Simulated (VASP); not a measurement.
# Co (Im-3m) in VASP: a series of runs

Runs on Co. Level: LDA. Tasks: single point.

Everything below comes from runs of VASP 6.6.1. Logs are shortened: lines on timing, memory, paths and dates and some standing lists are left out, and cuts for length are marked.

## Step 1: The cell of the first run

The structure is cubic, space group Im-3m (No. 229). The conventional cell has a = 2.619 Å, b = 2.619 Å, c = 2.619 Å, α = 90.00°, β = 90.00°, γ = 90.00°. Co (site symmetry m-3m) has 14 Co at 2.27 to 2.62 Å within 3.0 Å.

This isn't the form of Co at room conditions, which is hcp.

## Step 2: Single point, LDA, collinear spin, ferromagnetic start (8.98 Å³/atom)

File INCAR:

```
SYSTEM = Co
ALGO     = Normal         ! electronic algorithm
EDIFF    = 1E-6           ! SCF threshold, eV
ENCUT    = 690            ! plane-wave cutoff, eV
GGA_COMPAT= .False.      
ISIF     = 2              ! what is computed and relaxed
ISMEAR   = -1             ! smearing method
ISPIN    = 2              ! spin polarisation
LASPH    = .True.         ! aspherical terms in the spheres
LCHARG   = .False.        ! write CHGCAR
LMAXMIX  = 4              ! l up to which the mixer works
LORBIT   = 11             ! projections on sites
LREAL    = .False.        ! projectors in reciprocal space
LWAVE    = .False.        ! write WAVECAR
MAGMOM   = 1.683          ! initial moments
NBANDS   = 18             ! bands
NELM     = 200            ! most SCF steps
PREC     = Accurate       ! precision mode
SIGMA    = 0.05           ! smearing width, eV
```

File KPOINTS:

```
k-points
0
Gamma
  18 18 18
  0 0 0
```

File POSCAR:

```
Co
1.0
   -1.3095208073      1.3095208073      1.3095208073
    1.3095208073     -1.3095208073      1.3095208073
    1.3095208073      1.3095208073     -1.3095208073
Co
1
Direct
    0.0000000000      0.0000000000      0.0000000000
```

Potentials or basis: VASP PAW LDA potentials, release 64 (Co_sv).

The run is started by

```
> cat potpaw_LDA.64/Co_sv/POTCAR > POTCAR
> mpirun -np 1 vasp_std > vasp.out
```

OUTCAR:

```text
SYSTEM = Co
   EDIFF = 1E-6
   ENCUT = 690
   ISIF = 2
   ISMEAR = -1
   ISPIN = 2
   LASPH = .True.
   LORBIT = 11
   LREAL = .False.
   NELM = 200
   PREC = Accurate

 ion  position               nearest neighbor table
   1  0.000  0.000  0.000-

  LATTYP: Found a body centered cubic cell.
 ALAT       =     2.6190416146

  Lattice vectors:

 A1 = (  -1.3095208073,   1.3095208073,   1.3095208073)
 A2 = (   1.3095208073,  -1.3095208073,   1.3095208073)
 A3 = (   1.3095208073,   1.3095208073,  -1.3095208073)

Analysis of symmetry for initial positions (statically):
=====================================================================
 Subroutine PRICEL returns:
 Original cell was already a primitive cell.

 Routine SETGRP: Setting up the symmetry group for a
 body centered cubic supercell.

 Subroutine GETGRP returns: Found 48 space group operations
 (whereof 48 operations were pure point group operations)
 out of a pool of 48 trial point group operations.

The static configuration has the point symmetry O_h .

Analysis of symmetry for dynamics (positions and initial velocities):
=====================================================================
 Subroutine PRICEL returns:
 Original cell was already a primitive cell.

 Routine SETGRP: Setting up the symmetry group for a
 body centered cubic supercell.

 Subroutine GETGRP returns: Found 48 space group operations
 (whereof 48 operations were pure point group operations)
 out of a pool of 48 trial point group operations.

The dynamic configuration has the point symmetry O_h .

Analysis of structural, dynamic, and magnetic symmetry:
=====================================================================
 Subroutine PRICEL returns:
 Original cell was already a primitive cell.

 Routine SETGRP: Setting up the symmetry group for a
 body centered cubic supercell.

 Subroutine GETGRP returns: Found 48 space group operations
 (whereof 48 operations were pure point group operations)
 out of a pool of 48 trial point group operations.

The overall configuration has the point symmetry O_h .

 Subroutine INISYM returns: Found 48 space group operations
 (whereof 48 operations are pure point group operations),
 and found     1 'primitive' translations

----------------------------------------------------------------------------------------

                                     Primitive cell

  volume of cell :       8.9825

  direct lattice vectors                    reciprocal lattice vectors
    -1.309520807  1.309520807  1.309520807     0.000000000  0.381819057  0.381819057
     1.309520807 -1.309520807  1.309520807     0.381819057  0.000000000  0.381819057
     1.309520807  1.309520807 -1.309520807     0.381819057  0.381819057  0.000000000

  length of vectors
     2.268156572  2.268156572  2.268156572     0.539973689  0.539973689  0.539973689

  position of ions in fractional coordinates (direct lattice)
     0.000000000  0.000000000  0.000000000

  ion indices of the primitive-cell ions
   primitive index   ion index
                 1           1

----------------------------------------------------------------------------------------

 KPOINTS: k-points

Automatic generation of k-mesh.
 Grid dimensions read from file:
 generate k-points for:   18   18   18

 Generating k-lattice:

  Cartesian coordinates                     Fractional coordinates (reciprocal lattice)
     0.000000000  0.021212170  0.021212170     0.055555556  0.000000000  0.000000000
     0.021212170  0.000000000  0.021212170     0.000000000  0.055555556  0.000000000
     0.021212170  0.021212170  0.000000000     0.000000000  0.000000000  0.055555556

  Length of vectors
     0.029998538  0.029998538  0.029998538

  Shift w.r.t. Gamma in fractional coordinates (k-lattice)
     0.000000000  0.000000000  0.000000000

 Subroutine IBZKPT returns following result:
 ===========================================

 Found    195 irreducible k-points:

 Following reciprocal coordinates:
            Coordinates               Weight
  0.000000  0.000000  0.000000      1.000000
  0.055556  0.000000  0.000000     12.000000
  0.111111  0.000000  0.000000     12.000000
  0.166667  0.000000  0.000000     12.000000
  0.222222  0.000000  0.000000     12.000000
  0.277778  0.000000  0.000000     12.000000
[... 16 lines left out ...]
  0.333333  0.111111 -0.000000     48.000000
  0.388889  0.111111  0.000000     48.000000
 [... further k-points ...]
   k-points           NKPTS =    195   k-points in BZ     NKDIM =    195   number of bands    NBANDS=     18
   number of dos      NEDOS =    301   number of ions     NIONS =      1
   total plane-waves  NPLWV =   8000
   dimension x,y,z NGX =    20 NGY =   20 NGZ =   20
   dimension x,y,z NGXF=    40 NGYF=   40 NGZF=   40
   ions per type =               1
   NGX,Y,Z   is equivalent  to a cutoff of  14.66, 14.66, 14.66 a.u.
   NGXF,Y,Z  is equivalent  to a cutoff of  29.32, 29.32, 29.32 a.u.
 SYSTEM =  Co
   PREC   = accura    normal or accurate (medium, high low for compatibility)
   ISTART =      0    job   : 0-new  1-cont  2-samecut
   ICHARG =      2    charge: 1-file 2-atom 10-const
   ISPIN  =      2    spin polarized calculation?
   LNONCOLLINEAR =      F non collinear calculations
   LSORBIT =      F    spin-orbit coupling
   LASPH  =      T    aspherical Exc in radial PAW
   ENCUT  =  690.0 eV  50.71 Ry    7.12 a.u.   4.86  4.86  4.86*2*pi/ulx,y,z
   NELM   =    200;   NELMIN=  2; NELMDL= -5     # of ELM steps
   EDIFF  = 0.1E-05   stopping-criterion for ELM
   LREAL  =      F    real-space projection
   EDIFFG = 0.1E-04   stopping-criterion for IOM
   NSW    =      0    number of steps for IOM
   IBRION =     -1    ionic relax: 0-MD 1-quasi-New 2-CG
   NFREE  =      0    steps in history (QN), initial steepest desc. (CG)
   ISIF   =      2    stress and relaxation
   ISYM   =      2    0-nonsym 1-usesym 2-fastsym
   POTIM  = 0.5000    time-step for ionic-motion
   TEBEG  =    0.0;   TEEND  =   0.0 temperature during run
   PSTRESS=    0.0 pullay stress
   NELECT =      17.0000    total number of electrons
   NUPDOWN=      -1.0000    fix difference up-down
   EMIN   =  10.00;   EMAX   =-10.00  energy-range for DOS
   EFERMI =   0.00;   METHOD = LEGACY
   ISMEAR =    -1;   SIGMA  =   0.05  broadening in eV -4-tet -1-fermi 0-gaus
   EFERMI_NEDOS =   21; number of points for ismear=-14 and -15
   IALGO  =     38    algorithm
   IMIX   =      4    mixing-type and parameters
     AMIX     =   0.40;   BMIX     =  1.00
     AMIX_MAG =   1.60;   BMIX_MAG =  1.00
  volume/ion in A,a.u.               =       8.98        60.62
  Fermi-wavevector in a.u.,A,eV,Ry     =   2.025002  3.826698 55.792487  4.100632
  Thomas-Fermi vector in A             =   3.034356
   LORBIT       =     11    0 simple, 1 ext, 2 COOP (PROOUT), +10 PAW based schemes
   GGA     = CA    functional components
   LHFCALC =     F    Hartree Fock is set to
   AEXX    =    0.0000 exact exchange contribution
   IVDW    =     0    specifies the selected vdW correction
   LEPSILON=     F    determine dielectric tensor
   LRPA    =     F    only Hartree local field effects (RPA)
 spin polarized calculation
  energy-cutoff  :      690.00
  volume of cell :        8.98
 maximum number of plane-waves:       382
   NGX =  9   NGY =  9   NGZ =  9

 number of electron      17.0000007 magnetization       1.4934917

 Free energy of the ion-electron system (eV)
  ---------------------------------------------------
  ext. energy  EPLUGINS =         0.00000000
  ---------------------------------------------------
  free energy    TOTEN  =        -7.88633804 eV

  energy without entropy =       -7.87340935  energy(sigma->0) =       -7.87987369

 E-fermi :  15.1027     XC(G=0): -15.5719

 val. band max:       15.1004743182   @ k =  -0.3333  -0.4444   0.0556
 cond. band min:      15.1044070646   @ k =   0.3333   0.0556   0.0000
 fundamental gap:      0.0039327464
 Fermi energy:        15.1027401359

 spin component 1

 k-point     1 :       0.0000    0.0000    0.0000
  band No.  band energies     occupation
      1     -80.2068      1.00000
      2     -43.6496      1.00000
      3     -43.6496      1.00000
      4     -43.6496      1.00000
      5       4.6910      1.00000
      6      11.8912      1.00000
[... 10 lines left out ...]
     17      51.8747      0.00000
     18      51.8747      0.00000

 k-point     2 :       0.0556    0.0000    0.0000
  band No.  band energies     occupation
      1     -80.2026      1.00000
      2     -43.6696      1.00000
      3     -43.6560      1.00000
      4     -43.6496      1.00000
      5       4.8416      1.00000
      6      11.8458      1.00000
[... 10 lines left out ...]
     17      50.3597      0.00000
     18      52.2033      0.00000

 k-point     3 :       0.1111    0.0000    0.0000
  band No.  band energies     occupation
      1     -80.1905      1.00000
      2     -43.7269      1.00000
      3     -43.6748      1.00000
      4     -43.6497      1.00000
      5       5.2831      1.00000
      6      11.7163      1.00000
[... 10 lines left out ...]
     17      51.0060      0.00000
     18      53.1662      0.00000

 k-point     4 :       0.1667    0.0000    0.0000
  band No.  band energies     occupation
      1     -80.1718      1.00000
      2     -43.8144      1.00000
      3     -43.7031      1.00000
      4     -43.6498      1.00000
      5       5.9799      1.00000
      6      11.5218      1.00000
[... 375 lines left out ...]
      4     -43.6773      1.00000
      5       8.7103      1.00000
      6      10.8495      1.00000
[... 10 lines left out ...]
     17      56.9176      0.00000
     18      60.2610      0.00000

 k-point    23 :       0.3333    0.1111   -0.0000
  band No.  band energies     occupation
      1     -80.0778      1.00000
      2     -44.2097      1.00000
      3     -43.8547      1.00000
      4     -43.6781      1.00000
      5       8.9350      1.00000
      6      10.6917      1.00000
[... 10 lines left out ...]
     17      57.6279      0.00000
     18      63.4156      0.00000

 k-point    24 :       0.3889    0.1111    0.0000
  band No.  band energies     occupation
      1     -80.0662      1.00000
      2     -44.2559      1.00000
      3     -43.8772      1.00000
      4     -43.6785      1.00000
      5       8.9538      1.00000
      6      10.5933      1.00000
[... 10 lines left out ...]
     17      58.7679      0.00000
     18      62.4696      0.00000

 [... further k-points ...]

 spin component 2

 k-point     1 :       0.0000    0.0000    0.0000
  band No.  band energies     occupation
      1     -78.4851      1.00000
      2     -41.9666      1.00000
      3     -41.9666      1.00000
      4     -41.9666      1.00000
      5       4.9273      1.00000
      6      13.1771      1.00000
[... 10 lines left out ...]
     17      52.4805      0.00000
     18      52.4805      0.00000

 k-point     2 :       0.0556    0.0000    0.0000
  band No.  band energies     occupation
      1     -78.4807      1.00000
      2     -41.9879      1.00000
      3     -41.9734      1.00000
      4     -41.9666      1.00000
      5       5.0788      1.00000
      6      13.1269      1.00000
[... 10 lines left out ...]
     17      50.9419      0.00000
     18      52.7862      0.00000

 k-point     3 :       0.1111    0.0000    0.0000
  band No.  band energies     occupation
      1     -78.4679      1.00000
      2     -42.0489      1.00000
      3     -41.9932      1.00000
      4     -41.9668      1.00000
      5       5.5235      1.00000
      6      12.9840      1.00000
[... 10 lines left out ...]
     17      51.3263      0.00000
     18      53.6907      0.00000

 k-point     4 :       0.1667    0.0000    0.0000
  band No.  band energies     occupation
      1     -78.4483      1.00000
      2     -42.1421      1.00000
      3     -42.0231      1.00000
      4     -41.9670      1.00000
      5       6.2297      1.00000
      6      12.7701      1.00000
[... 375 lines left out ...]
      4     -41.9963      1.00000
      5       9.2631      1.00000
      6      12.0235      1.00000
[... 10 lines left out ...]
     17      57.1959      0.00000
     18      60.6721      0.00000

 k-point    23 :       0.3333    0.1111   -0.0000
  band No.  band energies     occupation
      1     -78.3491      1.00000
      2     -42.5623      1.00000
      3     -42.1835      1.00000
      4     -41.9973      1.00000
      5       9.6933      1.00000
      6      11.8504      1.00000
[... 10 lines left out ...]
     17      57.9281      0.00000
     18      63.8791      0.00000

 k-point    24 :       0.3889    0.1111    0.0000
  band No.  band energies     occupation
      1     -78.3370      1.00000
      2     -42.6113      1.00000
      3     -42.2072      1.00000
      4     -41.9978      1.00000
      5       9.8223      1.00000
      6      11.7429      1.00000
[... 10 lines left out ...]
     17      59.1515      0.00000
     18      62.8724      0.00000

 [... further k-points ...]
[... 5 lines left out ...]
  --------------------------------------------------------------------------------------
  -------------------------------------------------------------------------------------
  Total        2.3886057      2.3886057      2.3886057      0.0000000     -0.0000000      0.0000000
  in kB      426.0473186    426.0473186    426.0473186      0.0000000     -0.0000000      0.0000000
  external PRESSURE =     426.0473186 kB  Pullay stress =       0.0000000 kB

 VOLUME and BASIS-vectors are now :
 -----------------------------------------------------------------------------
  energy-cutoff  :      690.00
  volume of cell :        8.98
      direct lattice vectors                 reciprocal lattice vectors
    -1.309520807  1.309520807  1.309520807     0.000000000  0.381819057  0.381819057
     1.309520807 -1.309520807  1.309520807     0.381819057  0.000000000  0.381819057
     1.309520807  1.309520807 -1.309520807     0.381819057  0.381819057  0.000000000

 POSITION                                       TOTAL-FORCE (eV/Angst)
 -----------------------------------------------------------------------------------
      0.00000      0.00000      0.00000         0.000000     -0.000000      0.000000
 -----------------------------------------------------------------------------------
    total drift:                                0.000000     -0.000000      0.000000

  FREE ENERGIE OF THE ION-ELECTRON SYSTEM (eV)
  ---------------------------------------------------
  free  energy   TOTEN  =        -7.8863380433 eV

  energy  without entropy=       -7.8734093460  energy(sigma->0) =       -7.87987369

 total charge

# of ion       s       p       d       tot
------------------------------------------
    1        2.290   6.175   6.782  15.247

 magnetization (x)

# of ion       s       p       d       tot
------------------------------------------
    1       -0.000  -0.007   1.511   1.504
```

Run time: 66 s. Hardware: 1 thread of AMD EPYC 7R13 (Zen 3), shared host; peak memory 0.14 GiB.

What came out:

```
Free energy                                           : -7.8863 eV
Pressure                                              : 42.6 GPa
Net moment                                            : 1.49 μB per cell
Site moments                                          : Co +1.50 μB
Valence electrons inside the program's atomic spheres : Co 15.25
```

Levels at points of the mesh, in eV from the Fermi level:
Spin up:
| k point | band 5 | band 6 | band 7 | band 8 | band 9 | band 10 | band 11 | band 12 | band 13 | band 14 |
| --- | --- | --- | --- | --- | --- | --- | --- | --- | --- | --- |
| (0.00, 0.00, 0.00) | -10.41 | -3.21 | -3.21 | -3.21 | -1.48 | -1.48 | 27.17 | 27.17 | 27.17 | 33.92 |
| (0.50, 0.00, 0.00) | -6.46 | -4.60 | -1.44 | -1.22 | -0.09 | 0.19 | 8.55 | 20.07 | 23.00 | 26.48 |
| (0.50, 0.50, 0.50) | -6.35 | -6.35 | -0.15 | -0.15 | -0.15 | 10.98 | 10.98 | 10.98 | 17.61 | 17.61 |
Spin down:
```tsv
k point	band 6	band 7	band 8	band 9	band 10	band 11
(0.00, 0.00, 0.00)	-1.93	-1.93	-1.93	0.19	0.19	27.25
(0.50, 0.00, 0.00)	-3.44	0.13	0.15	0.49	1.70	9.50
(0.50, 0.50, 0.50)	-5.23	1.33	1.33	1.33	11.28	11.28
```

Caveat: the cell stands under pressure.

## Step 3: Single point, LDA (9.43 Å³/atom)

This run uses another cell than the first one, of 9.43 Å³/atom.

File INCAR:

```
PREC     = Accurate       # precision mode
ENCUT    = 690            # plane-wave cutoff, eV
EDIFF    = 1E-6           # SCF threshold, eV
ISMEAR   = -1             # smearing method
SIGMA    = 0.1            # smearing width, eV
LREAL    = False          # projectors in reciprocal space
LASPH    = True           # aspherical terms in the spheres
NELM     = 120            # most SCF steps
ALGO     = Normal         # electronic algorithm
ISIF     = 2              # what is computed and relaxed
LWAVE    = False          # write WAVECAR
LCHARG   = False          # write CHGCAR
NBANDS   = 14             # bands
GGA_COMPAT= False
```

File KPOINTS:

```
regular mesh
0
Gamma
  18 18 18
```

File POSCAR:

```
Co
1.0
   -1.3311050095      1.3311050095      1.3311050095
    1.3311050095     -1.3311050095      1.3311050095
    1.3311050095      1.3311050095     -1.3311050095
Co
1
Direct
    0.0000000000      0.0000000000      0.0000000000
```

Potentials or basis: VASP PAW LDA potentials, release 64 (Co_sv).

The run is started by

```
> cat potpaw_LDA.64/Co_sv/POTCAR > POTCAR
> mpirun -np 1 vasp_std > vasp.out
```

Wall time 56 s (1 thread of AMD EPYC, shared host); peak memory 0.11 GiB.

The run converged. Its results:

- Free energy: -7.8742 eV
- Pressure: 12.3 GPa
- Band gap on the k mesh: zero (an odd number of electrons rules out a gap without spin polarisation)

Levels at points of the mesh, in eV from the Fermi level:
```csv
k point,band 7,band 8,band 9,band 10,band 11,band 12
"(0.00, 0.00, 0.00)",-2.19,-2.19,-0.33,-0.33,27.03,27.03
"(0.50, 0.00, 0.00)",-0.37,-0.08,0.32,1.07,8.76,20.03
"(0.50, 0.50, 0.50)",0.74,0.74,0.74,11.00,11.00,11.00
```

Caveat: the cell stands under pressure; the run has no spin polarisation. Spin polarisation is off, so any magnetic state and its effect on volume and gap are missing.
